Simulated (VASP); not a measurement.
A run of VASP 6.6.1 is set up as follows.

The input INCAR:

```
  ALGO = Normal
  EDIFF = 1E-7
  ENCUT = 520
  ISIF = 2
  ISMEAR = 0
  LASPH = T
  LCHARG = F
  LREAL = F
  LWAVE = F
  NBANDS = 16
  NELM = 100
  PREC = Accurate
  SIGMA = 0.05
```

File KPOINTS:

```
k-points
0
Gamma
  6 6 6
```

The input POSCAR:

```
ThAs
1.0
    4.1439397453      0.0000000000      0.0000000000
   -2.0719698727      3.5887570912      0.0000000000
    0.0000000000      0.0000000000      4.0442798836
Th As
1 1
Direct
    0.0000000000      0.0000000000      0.0000000000
    0.6666666667      0.3333333333      0.5000000000
```

Potentials or basis: VASP PAW LDA potentials, release 64 (Th, As).

Run with:

```sh
$ cat potpaw_LDA.64/Th/POTCAR potpaw_LDA.64/As/POTCAR > POTCAR
$ mpirun -np 1 vasp_std > vasp.out
```

**Question.** Estimate the band gap on the k mesh.

**Answer.** Zero (an odd number of electrons rules out a gap without spin polarisation).

**Question.** What does it give for the pressure?

**Answer.** -10.9 GPa.

Stress tensor (GPa, compression positive):
```
 -9.62   0.00   0.00
  0.00  -9.62   0.00
  0.00   0.00 -13.38
```

Caveat: the cell stands under tension; spin-orbit coupling is left out, which moves the levels of the heavy elements; an odd number of electrons without spin polarisation forces a metal; a magnetic or distorted state may lie lower.

The LDA single point behind this (2 atoms in its input) took 24 s of wall time on one MPI rank of Intel Xeon Platinum 8259CL (Skylake/Cascade Lake). The host was shared with other jobs, which can slow a run.
